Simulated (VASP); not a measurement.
Set up this calculation in VASP 6.6.1, as the native input.

```yaml
Task: electric field gradients
Functional: PBE
Potentials_or_basis: VASP PAW PBE potentials, release 64 (Ru_pv)
Cutoff: 400 eV
k_mesh: 14 × 14 × 1
Occupations: fermi-dirac, width 0.02 eV
Spin: no spin polarisation
Dipole_correction: yes
Further_INCAR_settings: ALGO = Normal; EDIFF = 1e-08; NBANDS = 13; NELMDL = -8
```

The structure of Ru lies in POSCAR:

```
Ru
1.0
    2.3788461783      0.0000000000      0.0000000000
    0.0000000000      2.3788461783      0.0000000000
    0.0000000000      0.0000000000     16.0000000000
Ru
1
Direct
    0.0000000000      0.0000000000      0.5000000000
```

The input as run:

INCAR

```
PREC = Accurate ; ENCUT = 400
EDIFF = 1E-8 ; ISMEAR = -1
SIGMA = 0.02 ; LREAL = F
LASPH = T ; NELM = 120
ALGO = Normal ; ISIF = 2
LWAVE = F ; LCHARG = F
LDIPOL = T ; IDIPOL = 3
DIPOL = 0.5 0.5 0.500 ; GGA = PE
LEFG = T ; NBANDS = 13
GGA_COMPAT = F ; NELMDL = -8
```

KPOINTS

```
Automatic mesh
0
Gamma
  14 14 1
```

Potentials or basis: VASP PAW PBE potentials, release 64 (Ru_pv).

Launch:

```console
$ cat potpaw_PBE.64/Ru_pv/POTCAR > POTCAR
$ mpirun -np 1 vasp_std > vasp.out
```

Results of the run:

The band gap on the k mesh is zero (bands 7 and 8 overlap by 1.80 eV). The largest electric field gradient by atom is Ru -2.4 V/Å².

Caveat: without QUAD_EFG the Cq values of the log hold for a quadrupole moment of 1 mb, not for the nuclei.

Wall time 23 s on 1 thread of Intel Xeon 8481C, on a shared host, peak memory 0.17 GiB.
